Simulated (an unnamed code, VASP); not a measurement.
# CdS in VASP and in the unnamed code

```xyz
4
Lattice="4.1500 0.0000 0.0000 -2.0750 3.5940 0.0000 0.0000 0.0000 6.7370" Properties=species:S:1:pos:R:3 pbc="T T T"
Cd    0.0000    2.3960    0.0000
Cd    2.0750    1.1980    3.3685
S     0.0000    2.3960    2.5264
S     2.0750    1.1980    5.8949
```

Alike in both runs: task relaxation of cell and atoms; functional LDA; k mesh 6 × 6 × 4; occupations fermi-dirac, width 0.02 eV; no spin polarisation.

|  | VASP | unnamed code |
| --- | --- | --- |
| version | VASP 6.6.1 | unnamed code |
| potentials or method | VASP PAW LDA potentials, release 64 (Cd_sv_GW, S) | PAW plane waves |
| plane-wave cutoff (eV) | 630 | 420 |
| valence electrons in the cell | 52 | 52 |

```tsv
	VASP	unnamed code	unnamed code less VASP
gap on the k mesh at the Fermi level, each at its own relaxed structure (eV)	1.04	1.02	-0.018
relaxed volume (Å³/atom)	23.89	23.86	-0.027
relaxed length of the cell vector where the two differ most in proportion (Å)	6.644	6.639	-0.0055
```

The unnamed code warns that its potentials were made for another functional, while VASP's fit it. LDA's correlation is that of Perdew and Zunger in VASP and of Perdew and Wang (1992) in the unnamed code.

Time and hardware:

|  | VASP | unnamed code |
| --- | --- | --- |
| wall time | not given | 8.8 s |
| run on | 1 core | 2 threads |
| processor | Intel Xeon Platinum 8375C (Ice Lake) | Intel Xeon Platinum 8375C (Ice Lake) |
| launch command | `mpirun -np 1 vasp_std > vasp.out` | `dft run input.yaml --threads 2 --pin off --max-ram 5632MiB --backend cpu --events-out ev --progress --plain --runs-dir out` |

Each run was timed once on a shared host, so it is rough. The unnamed code's time covers its whole relaxation, of 4 steps. The unnamed code was a development build.
